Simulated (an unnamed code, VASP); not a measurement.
**Zn2SnN3: VASP beside the unnamed code**

INCAR

```
SYSTEM = Zn2SnN3
ALGO     = Normal         ! electronic algorithm
EDIFF    = 1E-7           ! SCF threshold, eV
EDIFFG   = -0.01          ! ionic threshold
ENCUT    = 600            ! plane-wave cutoff, eV
GGA      = PE             ! functional
IBRION   = 2              ! ionic algorithm
ISIF     = 3              ! what is computed and relaxed
ISMEAR   = 0              ! smearing method
LASPH    = .True.         ! aspherical terms in the spheres
LCHARG   = .False.        ! write CHGCAR
LREAL    = .False.        ! projectors in reciprocal space
LWAVE    = .False.        ! write WAVECAR
NELM     = 60             ! most SCF steps
NSW      = 100            ! ionic steps
PREC     = Accurate       ! precision mode
SIGMA    = 0.1            ! smearing width, eV
```

KPOINTS

```
k-points
0
Gamma
  6 6 6
  0 0 0
```

The input POSCAR:

```
Zn2SnN3
1.0
    3.6137732565      2.0864129624      3.5654385147
   -3.6137732565      2.0864129624      3.5654385147
    0.0000000000     -4.1728259248      3.5654385147
Zn Sn N
2 1 3
Direct
    0.3372241587      0.3372241587      0.3372241587
    0.6627758413      0.6627758413      0.6627758413
    0.0000000000      0.0000000000      0.0000000000
    0.8273926922      0.8273926922      0.8273926922
    0.1726073078      0.1726073078      0.1726073078
    0.5000000000      0.5000000000      0.5000000000
```

Input for the unnamed code:

```yaml
crystal:
  lattice:
    - [3.6137732565, 2.0864129624, 3.5654385147]
    - [-3.6137732565, 2.0864129624, 3.5654385147]
    - [0.0, -4.1728259248, 3.5654385147]
  atoms:
    - { symbol: Zn, position: [0.3372241587, 0.3372241587, 0.3372241587] }
    - { symbol: Zn, position: [0.6627758413, 0.6627758413, 0.6627758413] }
    - { symbol: Sn, position: [0.0, 0.0, 0.0] }
    - { symbol: "N", position: [0.8273926922, 0.8273926922, 0.8273926922] }
    - { symbol: "N", position: [0.1726073078, 0.1726073078, 0.1726073078] }
    - { symbol: "N", position: [0.5, 0.5, 0.5] }
basis:
  ecutwfc: 420
kpoints:
  mp_grid: { grid: [6, 6, 6] }
hamiltonian:
  xc: pbe
scf:
  occupations: { method: gaussian, width: 0.1 }
output:
  forces: true
  stress: true
  eigenvalues: true
  write_density: true
  write_potential: true
  elf: true
  volumetric_format: npy
relax:
  adjacent_minimum: "off"
  f_tol: 0.01
  max_steps: 80
  cell: { stress_tol: 0.05 }
```

Alike in both runs: task relaxation of cell and atoms; functional PBE; k mesh 6 × 6 × 6; occupations gaussian, width 0.1 eV; no spin polarisation.

```csv
,VASP,unnamed code
version,VASP 6.6.1,unnamed code
potentials or method,"VASP PAW PBE potentials, release 64 (Zn, Sn_d, N)","scalar-relativistic, plane waves, PAW"
plane-wave cutoff (eV),600,420
valence electrons in the cell,53,53
```

```csv
,VASP,unnamed code,unnamed code less VASP
"gap on the k mesh at the Fermi level, each at its own relaxed structure (eV)",none,none,-
relaxed volume (Å³/atom),25.88,26.88,+1.004
relaxed length of the cell vector where the two differ most in proportion (Å),5.430,5.489,+0.0582
```

A gap of «none» marks a metal or a gap that the smearing closes.

Cost of the runs:

|  | VASP | unnamed code |
| --- | --- | --- |
| wall time | not given | 51 s |
| run on | 1 core | 1 thread |
| processor | AMD EPYC 9R45 (Zen 5) | Intel Xeon at 2.5 GHz (Skylake/Cascade Lake) |
| launch command | `mpirun -np 1 vasp_std > vasp.out` | `dft run input.yaml --threads 1 --pin off --max-ram 2560MiB --backend cpu --events-out ev --progress --plain --runs-dir out` |

Each time is that of a single run on a host shared with other jobs, which can slow it. The unnamed code's time covers its whole relaxation, of 2 steps. The unnamed code was a development build.
